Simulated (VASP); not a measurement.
# ZnSe (P1) in VASP: notebook, part 2 of 2

VASP 6.6.1. Earlier steps stand in the parts before.

## Step 3: Single point, LDA

Input file INCAR:

```
ALGO = Normal
EDIFF = 1E-6
ENCUT = 400
GGA_COMPAT = False
ISIF = 2
ISMEAR = 0
LASPH = True
LCHARG = False
LREAL = False
LWAVE = False
NBANDS = 46
NELM = 120
PREC = Accurate
SIGMA = 0.01
```

Input file KPOINTS:

```
k-points
0
Gamma
  2 2 2
```

Input file POSCAR:

```
ZnSe
1.0
    8.0151960000      0.0000000000      0.0000000000
    4.0075980000      6.9413633523      0.0000000000
    2.0037990000      1.1568938921      3.2721900647
Zn Se
4 4
Direct
   -0.0018641414     -0.0141435090      0.0325641231
   -0.0108543243      0.4700505964      0.0283440137
    0.5013110476     -0.0063665245     -0.0173504591
    0.4807100858      0.5043558903      0.0082397414
    0.1449621486      0.1022966838      0.2487190487
    0.1191763298      0.6146574689      0.2491768460
    0.6237564306      0.1283036833      0.2024546212
    0.6370471012      0.6333393914      0.2222737633
```

Potentials or basis: VASP PAW LDA potentials, release 64 (Zn, Se).

The run is started by

```bash
$ cat potpaw_LDA.64/Zn/POTCAR potpaw_LDA.64/Se/POTCAR > POTCAR
$ mpirun -np 1 vasp_std > vasp.out
```

OUTCAR:

```text
EDIFF = 1E-6
   ENCUT = 400
   ISIF = 2
   ISMEAR = 0
   LASPH = True
   LREAL = False
   NELM = 120
   PREC = Accurate

 ion  position               nearest neighbor table
   1  0.998  0.986  0.033-   6 2.43   5 2.44   7 2.47   5 2.57
   2  0.989  0.470  0.028-   8 2.33   5 2.42   6 2.52   6 2.55
   3  0.501  0.994  0.983-   5 2.33   8 2.36   7 2.40   7 2.55
   4  0.481  0.504  0.008-   6 2.37   7 2.47   8 2.58   8 2.58
   5  0.145  0.102  0.249-   3 2.33   2 2.42   1 2.44   1 2.57
   6  0.119  0.615  0.249-   4 2.37   1 2.43   2 2.52   2 2.55
   7  0.624  0.128  0.202-   3 2.40   1 2.47   4 2.47   3 2.55
   8  0.637  0.633  0.222-   2 2.33   3 2.36   4 2.58   4 2.58

  LATTYP: Found a base centered orthorhombic cell.
 ALAT       =     8.0151960000
 B/A-ratio  =     1.4142135624
 C/A-ratio  =     0.5000000000

  Lattice vectors:

 A1 = (  -2.0037990000,  -5.7844694602,   3.2721900647)
 A2 = (   6.0113970000,  -1.1568938921,  -3.2721900647)
 A3 = (   2.0037990000,   1.1568938921,   3.2721900647)

Analysis of symmetry for initial positions (statically):
=====================================================================
 Subroutine PRICEL returns:
 Original cell was already a primitive cell.

 Routine SETGRP: Setting up the symmetry group for a
 base centered orthorhombic supercell.

 Subroutine GETGRP returns: Found  1 space group operations
 (whereof  1 operations were pure point group operations)
 out of a pool of  8 trial point group operations.

The static configuration has the point symmetry C_1 .

Analysis of symmetry for dynamics (positions and initial velocities):
=====================================================================
 Subroutine PRICEL returns:
 Original cell was already a primitive cell.

[... 123 lines left out ...]
  volume/ion in A,a.u.               =      22.76       153.57
  Fermi-wavevector in a.u.,A,eV,Ry     =   1.201674  2.270834 19.647077  1.444019
  Thomas-Fermi vector in A             =   2.337476
   LORBIT       =      0    0 simple, 1 ext, 2 COOP (PROOUT), +10 PAW based schemes
   GGA     = CA    functional components
   LHFCALC =     F    Hartree Fock is set to
   AEXX    =    0.0000 exact exchange contribution
   IVDW    =     0    specifies the selected vdW correction
   LEPSILON=     F    determine dielectric tensor
   LRPA    =     F    only Hartree local field effects (RPA)
 non-spin polarized calculation
 Gauss-broadening in eV      SIGMA  =   0.01
  energy-cutoff  :      400.00
  volume of cell :      182.05
 maximum number of plane-waves:      3339
 NGX is ok and might be reduce to    54
   NGX = 27   NGY = 27   NGZ = 13

 number of electron      71.9999989 magnetization

 Free energy of the ion-electron system (eV)
  ---------------------------------------------------
  ext. energy  EPLUGINS =         0.00000000
  ---------------------------------------------------
  free energy    TOTEN  =       -27.88870024 eV

  energy without entropy =      -27.88870024  energy(sigma->0) =      -27.88870024

 E-fermi :   1.7949     XC(G=0):  -9.6808

 val. band max:        1.7185406307   @ k =   0.0000   0.0000   0.0000
 cond. band min:       2.5953321547   @ k =   0.0000   0.0000   0.0000
 fundamental gap:      0.8767915240
 Fermi energy:         1.7949246472

 k-point     1 :       0.0000    0.0000    0.0000
  band No.  band energies     occupation
      1     -11.7203      2.00000
      2     -10.9515      2.00000
      3     -10.7951      2.00000
      4     -10.6084      2.00000
      5      -5.3069      2.00000
      6      -5.2355      2.00000
[... 381 lines left out ...]
     45       7.8624      0.00000
     46       8.2272      0.00000

------------------------ aborting loop because EDIFF is reached ----------------------------------------

  FORCE on cell =-STRESS in cart. coord.  units (eV):
  Direction    XX          YY          ZZ          XY          YZ          ZX
  --------------------------------------------------------------------------------------
  -------------------------------------------------------------------------------------
  Total       -1.4494067     -2.2200274     -1.8454180     -0.4669856      1.4078254      1.3828670
  in kB      -12.7556740    -19.5376113    -16.2408178     -4.1097613     12.3897328     12.1700830
  external PRESSURE =     -16.1780344 kB  Pullay stress =       0.0000000 kB

 VOLUME and BASIS-vectors are now :
 -----------------------------------------------------------------------------
  energy-cutoff  :      400.00
  volume of cell :      182.05
      direct lattice vectors                 reciprocal lattice vectors
     8.015196000  0.000000000  0.000000000     0.124763013 -0.072031959 -0.050934287
     4.007598000  6.941363352  0.000000000     0.000000000  0.144063918 -0.050934287
     2.003799000  1.156893892  3.272190065     0.000000000  0.000000000  0.305605720

 POSITION                                       TOTAL-FORCE (eV/Angst)
 -----------------------------------------------------------------------------------
     12.01642      6.88086      0.10656        -0.247130     -0.080727     -0.227134
      9.86877      3.29558      0.09275         0.665117     -0.074542     -0.482813
      9.96922      8.03399      3.21542         0.303811     -0.044847     -0.693885
      5.89075      3.51045      0.02696         0.515144     -0.179217     -0.279816
      2.07025      0.99782      0.81386        -0.681835      0.487512      0.452275
      3.91782      4.55483      0.81535        -0.154226      0.017902      0.266083
      5.91940      1.12482      0.66247         0.581976      0.269637      0.332331
      8.08962      4.65339      0.72732        -0.982855     -0.395717      0.632958
 -----------------------------------------------------------------------------------
    total drift:                               -0.001723      0.000630      0.001558

  FREE ENERGIE OF THE ION-ELECTRON SYSTEM (eV)
  ---------------------------------------------------
  free  energy   TOTEN  =       -27.8887002447 eV

  energy  without entropy=      -27.8887002447  energy(sigma->0) =      -27.88870024
```

OSZICAR:

```text
N       E                     dE             d eps       ncg     rms          rms(c)
DAV:   1     0.505554416703E+03    0.50555E+03   -0.27960E+04   736   0.150E+03
DAV:   2     0.350446374518E+02   -0.47051E+03   -0.45328E+03   736   0.366E+02
DAV:   3    -0.269900841133E+02   -0.62035E+02   -0.61179E+02   838   0.131E+02
DAV:   4    -0.293643710236E+02   -0.23743E+01   -0.23671E+01   874   0.254E+01
DAV:   5    -0.293897954757E+02   -0.25424E-01   -0.25417E-01   862   0.253E+00    0.993E+00
DAV:   6    -0.279743854999E+02    0.14154E+01   -0.32374E+00  1068   0.354E+01    0.760E+00
DAV:   7    -0.279083901242E+02    0.65995E-01   -0.21607E+00   808   0.663E+00    0.285E+00
DAV:   8    -0.278915113242E+02    0.16879E-01   -0.79552E-02   916   0.418E+00    0.915E-01
DAV:   9    -0.278886384330E+02    0.28729E-02   -0.16262E-02   928   0.333E+00    0.185E-01
DAV:  10    -0.278886072304E+02    0.31203E-04   -0.22660E-03   986   0.979E-01    0.115E-01
DAV:  11    -0.278886710969E+02   -0.63866E-04   -0.53862E-04   988   0.473E-01    0.445E-02
DAV:  12    -0.278886992122E+02   -0.28115E-04   -0.47094E-04   828   0.388E-01    0.188E-02
DAV:  13    -0.278887003179E+02   -0.11058E-05   -0.34377E-05   830   0.810E-02    0.765E-03
DAV:  14    -0.278887002447E+02    0.73221E-07   -0.84387E-06   894   0.538E-02
   1 F= -.27888700E+02 E0= -.27888700E+02  d E =-.323106E-28
```

stdout:

```text
POSCAR found type information on POSCAR ZnSe
 POSCAR found :  2 types and       8 ions
 scaLAPACK will be used
 LDA part: xc-table for (Slater(with rela. corr.)+CA(PZ))
 , standard interpolation
 POSCAR, INCAR and KPOINTS ok, starting setup
 FFT: planning ... GRIDC
 FFT: planning ... GRID_SOFT
 FFT: planning ... GRID
 WAVECAR not read
 entering main loop
```

Wall time 36 s (1 thread of Intel Xeon 6975P-C (Granite Rapids), shared host); peak memory 0.22 GiB.

Results:

```
Free energy            : -27.8887 eV
Pressure               : -1.6 GPa
Largest force          : 1.234 eV/Å
Band gap on the k mesh : 0.88 eV
```

Forces in eV/Å, atoms in the order of the input:
```
Zn  -0.247 -0.081 -0.227
Zn   0.665 -0.075 -0.483
Zn   0.304 -0.045 -0.694
Zn   0.515 -0.179 -0.280
Se  -0.682  0.488  0.452
Se  -0.154  0.018  0.266
Se   0.582  0.270  0.332
Se  -0.983 -0.396  0.633
```

Levels at points of the mesh, in eV from the valence-band top:
```csv
k point,band 33,band 34,band 35,band 36,band 37,band 38,band 39,band 40
"(0.00, 0.00, 0.00)",-0.81,-0.29,-0.14,0.00,0.88,2.19,2.31,2.59
"(0.50, 0.00, 0.00)",-0.76,-0.64,-0.51,-0.44,2.48,2.49,3.51,3.64
"(0.00, 0.50, 0.00)",-0.82,-0.74,-0.51,-0.34,2.34,2.48,3.48,3.74
"(0.50, 0.50, 0.00)",-1.34,-1.21,-0.90,-0.84,3.26,3.53,3.69,3.79
"(0.00, 0.00, 0.50)",-1.31,-1.02,-0.88,-0.78,1.99,2.14,2.47,2.62
"(0.50, 0.00, 0.50)",-1.71,-1.68,-1.64,-1.57,3.21,3.37,3.46,3.51
"(0.00, 0.50, 0.50)",-1.89,-1.70,-1.65,-1.49,3.08,3.15,3.42,3.55
"(0.50, 0.50, 0.50)",-2.75,-2.49,-1.33,-1.04,3.52,3.75,4.75,4.91
```

Caveat: the k points lie up to 0.78 Å⁻¹ apart; forces of over 1 eV/Å act on the atoms, so gaps and moduli don't describe the material at rest.
